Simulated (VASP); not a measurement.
# AgO (F-43m) in VASP: notebook, part 3 of 3

VASP 6.6.1. Earlier steps stand in the parts before.

### 4 Single point, PBE

This run uses another cell than the first one, of 13.96 Å³/atom.

Contents of INCAR:

```
SYSTEM = AgO
PREC = Accurate ; ENCUT = 520
EDIFF = 1E-6 ; ISMEAR = 0
SIGMA = 0.1 ; LREAL = .False.
LASPH = .True. ; NELM = 100
ALGO = Normal ; ISIF = 2
LWAVE = .False. ; LCHARG = .True.
GGA = PE ; LELF = .True.
LVHAR = .True. ; NBANDS = 16
```

Contents of KPOINTS:

```
regular mesh
0
Gamma
  6 6 6
  0 0 0
```

Contents of POSCAR:

```
AgO
1.0
    0.0000000000      2.4080000000      2.4080000000
    2.4080000000      0.0000000000      2.4080000000
    2.4080000000      2.4080000000      0.0000000000
Ag O
1 1
Direct
    0.0000000000      0.0000000000      0.0000000000
    0.7500000000      0.7500000000      0.7500000000
```

Potentials or basis: VASP PAW PBE potentials, release 64 (Ag, O).

Started as:

```bash
$ cat potpaw_PBE.64/Ag/POTCAR potpaw_PBE.64/O/POTCAR > POTCAR
$ mpirun -np 1 vasp_std > vasp.out
```

OUTCAR:

```text
SYSTEM = AgO
   PREC = Accurate
   ENCUT = 520
   EDIFF = 1E-6
   ISMEAR = 0
   LREAL = .False.
   LASPH = .True.
   NELM = 100
   ISIF = 2
   GGA = PE

 ion  position               nearest neighbor table
   1  0.000  0.000  0.000-   2 2.09   2 2.09   2 2.09   2 2.09
   2  0.750  0.750  0.750-   1 2.09   1 2.09   1 2.09   1 2.09

  LATTYP: Found a face centered cubic cell.
 ALAT       =     4.8160000000

  Lattice vectors:

 A1 = (   0.0000000000,   2.4080000000,   2.4080000000)
 A2 = (   2.4080000000,   0.0000000000,   2.4080000000)
 A3 = (   2.4080000000,   2.4080000000,   0.0000000000)

Analysis of symmetry for initial positions (statically):
=====================================================================
 Subroutine PRICEL returns:
 Original cell was already a primitive cell.

 Routine SETGRP: Setting up the symmetry group for a
 face centered cubic supercell.

 Subroutine GETGRP returns: Found 24 space group operations
 (whereof 24 operations were pure point group operations)
 out of a pool of 48 trial point group operations.

The static configuration has the point symmetry T_d .

Analysis of symmetry for dynamics (positions and initial velocities):
=====================================================================
 Subroutine PRICEL returns:
 Original cell was already a primitive cell.

 Routine SETGRP: Setting up the symmetry group for a
 face centered cubic supercell.

 Subroutine GETGRP returns: Found 24 space group operations
 (whereof 24 operations were pure point group operations)
 out of a pool of 48 trial point group operations.

The dynamic configuration has the point symmetry T_d .

 Subroutine INISYM returns: Found 24 space group operations
 (whereof 24 operations are pure point group operations),
 and found     1 'primitive' translations

----------------------------------------------------------------------------------------

                                     Primitive cell

  volume of cell :      27.9254

  direct lattice vectors                    reciprocal lattice vectors
     0.000000000  2.408000000  2.408000000    -0.207641196  0.207641196  0.207641196
     2.408000000  0.000000000  2.408000000     0.207641196 -0.207641196  0.207641196
     2.408000000  2.408000000  0.000000000     0.207641196  0.207641196 -0.207641196

  length of vectors
     3.405426258  3.405426258  3.405426258     0.359645101  0.359645101  0.359645101

  position of ions in fractional coordinates (direct lattice)
     0.000000000  0.000000000  0.000000000
     0.750000000  0.750000000  0.750000000

  ion indices of the primitive-cell ions
   primitive index   ion index
                 1           1
                 2           2

----------------------------------------------------------------------------------------

 KPOINTS: regular mesh

Automatic generation of k-mesh.
 Grid dimensions read from file:
 generate k-points for:    6    6    6

 Generating k-lattice:

  Cartesian coordinates                     Fractional coordinates (reciprocal lattice)
    -0.034606866  0.034606866  0.034606866     0.166666667  0.000000000  0.000000000
     0.034606866 -0.034606866  0.034606866     0.000000000  0.166666667  0.000000000
     0.034606866  0.034606866 -0.034606866     0.000000000  0.000000000  0.166666667

  Length of vectors
     0.059940850  0.059940850  0.059940850

  Shift w.r.t. Gamma in fractional coordinates (k-lattice)
     0.000000000  0.000000000  0.000000000

 Subroutine IBZKPT returns following result:
 ===========================================

 Found     16 irreducible k-points:

 Following reciprocal coordinates:
            Coordinates               Weight
  0.000000  0.000000  0.000000      1.000000
  0.166667  0.000000  0.000000      8.000000
  0.333333  0.000000  0.000000      8.000000
  0.500000  0.000000  0.000000      4.000000
  0.166667  0.166667  0.000000      6.000000
  0.333333  0.166667  0.000000     24.000000
[... 8 lines left out ...]
 -0.333333  0.333333  0.166667     24.000000
 -0.333333  0.500000  0.166667     12.000000
   k-points           NKPTS =     16   k-points in BZ     NKDIM =     16   number of bands    NBANDS=     16
   number of dos      NEDOS =    301   number of ions     NIONS =      2
   total plane-waves  NPLWV =  21952
   dimension x,y,z NGX =    28 NGY =   28 NGZ =   28
   dimension x,y,z NGXF=    56 NGYF=   56 NGZF=   56
   ions per type =               1   1
   NGX,Y,Z   is equivalent  to a cutoff of  13.67, 13.67, 13.67 a.u.
   NGXF,Y,Z  is equivalent  to a cutoff of  27.34, 27.34, 27.34 a.u.
 SYSTEM =  AgO
   PREC   = accura    normal or accurate (medium, high low for compatibility)
   ISTART =      0    job   : 0-new  1-cont  2-samecut
   ICHARG =      2    charge: 1-file 2-atom 10-const
   ISPIN  =      1    spin polarized calculation?
   LNONCOLLINEAR =      F non collinear calculations
   LSORBIT =      F    spin-orbit coupling
   LASPH  =      T    aspherical Exc in radial PAW
   ENCUT  =  520.0 eV  38.22 Ry    6.18 a.u.   6.33  6.33  6.33*2*pi/ulx,y,z
   NELM   =    100;   NELMIN=  2; NELMDL= -5     # of ELM steps
   EDIFF  = 0.1E-05   stopping-criterion for ELM
   LREAL  =      F    real-space projection
   EDIFFG = 0.1E-04   stopping-criterion for IOM
   NSW    =      0    number of steps for IOM
   IBRION =     -1    ionic relax: 0-MD 1-quasi-New 2-CG
   NFREE  =      0    steps in history (QN), initial steepest desc. (CG)
   ISIF   =      2    stress and relaxation
   ISYM   =      2    0-nonsym 1-usesym 2-fastsym
   POTIM  = 0.5000    time-step for ionic-motion
   TEBEG  =    0.0;   TEEND  =   0.0 temperature during run
   PSTRESS=    0.0 pullay stress
   NELECT =      17.0000    total number of electrons
   NUPDOWN=      -1.0000    fix difference up-down
   EMIN   =  10.00;   EMAX   =-10.00  energy-range for DOS
   EFERMI =   0.00;   METHOD = LEGACY
   ISMEAR =     0;   SIGMA  =   0.10  broadening in eV -4-tet -1-fermi 0-gaus
   EFERMI_NEDOS =   21; number of points for ismear=-14 and -15
   IALGO  =     38    algorithm
   IMIX   =      4    mixing-type and parameters
     AMIX     =   0.40;   BMIX     =  1.00
     AMIX_MAG =   1.60;   BMIX_MAG =  1.00
  volume/ion in A,a.u.               =      13.96        94.22
  Fermi-wavevector in a.u.,A,eV,Ry     =   1.387473  2.621944 26.192336  1.925082
  Thomas-Fermi vector in A             =   2.511691
   LORBIT       =      0    0 simple, 1 ext, 2 COOP (PROOUT), +10 PAW based schemes
   GGA     = PE    functional components
   LHFCALC =     F    Hartree Fock is set to
   AEXX    =    0.0000 exact exchange contribution
   IVDW    =     0    specifies the selected vdW correction
   LEPSILON=     F    determine dielectric tensor
   LRPA    =     F    only Hartree local field effects (RPA)
 non-spin polarized calculation
 Gauss-broadening in eV      SIGMA  =   0.10
  energy-cutoff  :      520.00
  volume of cell :       27.93
 maximum number of plane-waves:       769
 NGX is ok and might be reduce to    28
   NGX = 13   NGY = 13   NGZ = 13

 number of electron      16.9999997 magnetization

 Free energy of the ion-electron system (eV)
  ---------------------------------------------------
  ext. energy  EPLUGINS =         0.00000000
  ---------------------------------------------------
  free energy    TOTEN  =        -7.07930358 eV

  energy without entropy =       -7.06482032  energy(sigma->0) =       -7.07206195

 E-fermi :   4.9872     XC(G=0): -11.0109

 val. band max:        4.9292064604   @ k =   0.5000   0.0000   0.0000
 cond. band min:       4.9920657513   @ k =   0.1667   0.1667   0.0000
 fundamental gap:      0.0628592908
 Fermi energy:         4.9871954133

 k-point     1 :       0.0000    0.0000    0.0000
  band No.  band energies     occupation
      1     -13.4671      2.00000
      2      -1.0710      2.00000
      3      -1.0710      2.00000
      4      -1.0710      2.00000
      5       1.6895      2.00000
      6       1.6895      2.00000
[... 8 lines left out ...]
     15      24.7583      0.00000
     16      24.7583      0.00000
[... 267 lines left out ...]
 k-point    16 :      -0.3333    0.5000    0.1667
  band No.  band energies     occupation
      1     -13.0017      2.00000
      2      -0.9923      2.00000
      3       0.2024      2.00000
      4       0.2586      2.00000
      5       1.7685      2.00000
      6       1.9619      2.00000
[... 8 lines left out ...]
     15      26.5476      0.00000
     16      27.1377      0.00000

------------------------ aborting loop because EDIFF is reached ----------------------------------------

  FORCE on cell =-STRESS in cart. coord.  units (eV):
  Direction    XX          YY          ZZ          XY          YZ          ZX
  --------------------------------------------------------------------------------------
  -------------------------------------------------------------------------------------
  Total        3.0964228      3.0964228      3.0964228     -0.0000000      0.0000000     -0.0000000
  in kB      177.6525276    177.6525276    177.6525276     -0.0000000      0.0000000     -0.0000000
  external PRESSURE =     177.6525276 kB  Pullay stress =       0.0000000 kB

 VOLUME and BASIS-vectors are now :
 -----------------------------------------------------------------------------
  energy-cutoff  :      520.00
  volume of cell :       27.93
      direct lattice vectors                 reciprocal lattice vectors
     0.000000000  2.408000000  2.408000000    -0.207641196  0.207641196  0.207641196
     2.408000000  0.000000000  2.408000000     0.207641196 -0.207641196  0.207641196
     2.408000000  2.408000000  0.000000000     0.207641196  0.207641196 -0.207641196

 POSITION                                       TOTAL-FORCE (eV/Angst)
 -----------------------------------------------------------------------------------
      0.00000      0.00000      0.00000        -0.000000     -0.000000     -0.000000
      3.61200      3.61200      3.61200         0.000000      0.000000      0.000000
 -----------------------------------------------------------------------------------
    total drift:                               -0.000000     -0.000000     -0.000000

  FREE ENERGIE OF THE ION-ELECTRON SYSTEM (eV)
  ---------------------------------------------------
  free  energy   TOTEN  =        -7.0793035813 eV

  energy  without entropy=       -7.0648203151  energy(sigma->0) =       -7.07206195
```

stdout:

```text
POSCAR found type information on POSCAR AgO
 POSCAR found :  2 types and       2 ions
 scaLAPACK will be used
 LDA part: xc-table for (Slater+PW92), standard interpolation
 POSCAR, INCAR and KPOINTS ok, starting setup
 FFT: planning ... GRIDC
 FFT: planning ... GRID_SOFT
 FFT: planning ... GRID
 WAVECAR not read
 entering main loop
```

Wall time 6.8 s (1 thread of AMD EPYC 9R45 (Zen 5), shared host); peak memory 0.13 GiB.

What came out:

```yaml
Free_energy: -7.0793 eV
Pressure: 17.8 GPa
Band_gap_on_the_k_mesh: zero (an odd number of electrons rules out a gap without spin polarisation)
```

Caveat: the k points lie up to 0.38 Å⁻¹ apart, too coarse for converged energies and pressures of a metal; an odd number of electrons without spin polarisation forces a metal; a magnetic or distorted state may lie lower.

### 5 The runs side by side

| task | cell | k mesh | cutoff (eV) | gap on the mesh (eV) | pressure (GPa) |
| --- | --- | --- | --- | --- | --- |
| single point | a = 3.568 Å, angles 60.0°, 2 atoms | 18 × 18 × 18 | 520 | none | -0.1 |
| relaxation of cell and atoms | relaxed from a = 3.568 Å, angles 60.0°, 2 atoms | 18 × 18 × 18 | 600 | none | -0.2 |
| single point | a = 3.405 Å, angles 60.0°, 2 atoms | 6 × 6 × 6 | 520 | none | 17.8 |

Alike in all rows: level PBE; potentials or basis VASP PAW PBE potentials, release 64 (Ag, O); no spin polarisation; smearing gaussian 0.1 eV.

Caveats: some runs use coarse meshes; an odd number of electrons without spin polarisation forces a metal; a magnetic or distorted state may lie lower; the relaxation stopped at its first step, so nothing moved (at least some runs).

Total energies depend on the potentials used, so only differences within one code and one set of settings carry meaning.
